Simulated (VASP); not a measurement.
A run of VASP 6.6.1 is set up as follows.

INCAR

```
SYSTEM = B
  ALGO = Normal
  EDIFF = 1E-6
  ENCUT = 500
  GGA = PE
  GGA_COMPAT = .FALSE.
  ISIF = 2
  ISMEAR = 0
  LASPH = .TRUE.
  LCHARG = .FALSE.
  LREAL = .FALSE.
  LWAVE = .FALSE.
  NBANDS = 16
  NELM = 120
  PREC = Accurate
  SIGMA = 0.1
```

The input KPOINTS:

```
k-points
0
G
  12 12 12
  0 0 0
```

File POSCAR:

```
B
1.0
    3.3769234504      0.0000000000      0.0000000000
    0.0000000000      3.3769234504      0.0000000000
    0.0000000000      0.0000000000      3.3769234504
B
5
Direct
    0.5000000000      0.5000000000      0.5000000000
    0.0000000000      0.0000000000      0.0000000000
    0.5000000000      0.0000000000      0.0000000000
    0.0000000000      0.5000000000      0.0000000000
    0.0000000000      0.0000000000      0.5000000000
```

Potentials or basis: VASP PAW PBE potentials, release 64 (B).

Run with:

```bash
$ cat potpaw_PBE.64/B/POTCAR > POTCAR
$ mpirun -np 1 vasp_std > vasp.out
```

(1) Estimate the pressure.

(2) Predict the band gap on the k mesh.

Results:

(1) 0.0 GPa.

(2) zero (an odd number of electrons rules out a gap without spin polarisation).

Caveat: an odd number of electrons without spin polarisation forces a metal; a magnetic or distorted state may lie lower.

Time and hardware: the PBE single point behind this (5 atoms in its input) took 52 s of wall time on one MPI rank of Intel Xeon 8481C. The host was shared, so the time is rough.
